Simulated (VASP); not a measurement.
Here is a VASP 6.6.1 calculation.

INCAR

```
SYSTEM = GaP
PREC = Accurate
ENCUT = 500
EDIFF = 1E-6
ISMEAR = 1
SIGMA = 0.05
LREAL = .FALSE.
LASPH = .TRUE.
NELM = 120
ALGO = Normal
ISIF = 2
LWAVE = .FALSE.
LCHARG = .FALSE.
GGA = CA
NBANDS = 26
GGA_COMPAT = .FALSE.
```

Contents of KPOINTS:

```
Automatic mesh
0
G
  12 12 12
  0 0 0
```

File POSCAR:

```
GaP
1.0
    1.9116707399      1.1037036163      6.6434226766
   -1.9116707399      1.1037036163      6.6434226766
    0.0000000000     -2.2074072326      6.6434226766
Ga P
2 2
Direct
    0.4353720000      0.4353720000      0.4353720000
    0.5646280000      0.5646280000      0.5646280000
    0.0573890000      0.0573890000      0.0573890000
    0.9426110000      0.9426110000      0.9426110000
```

Potentials or basis: VASP PAW LDA potentials, release 64 (Ga_d, P).

Run with:

```console
$ cat potpaw_LDA.64/Ga_d/POTCAR potpaw_LDA.64/P/POTCAR > POTCAR
$ mpirun -np 1 vasp_std > vasp.out
```

(1) Predict the pressure.

(2) Estimate the band gap on the k mesh.

(3) What does it give for the largest force?

Answers

(1) -4.8 GPa.

(2) 0.48 eV (least direct gap 0.84 eV).

(3) 0.352 eV/Å.

Caveat: the stress differs along the axes, from -10 to -2 GPa; semilocal functionals underestimate gaps, and a narrow one can read as zero.

Timing: the LDA single point behind this (4 atoms in its input) needed 15 min of wall time on one MPI rank of virtual AMD Turin. The host was shared, so the time is rough.
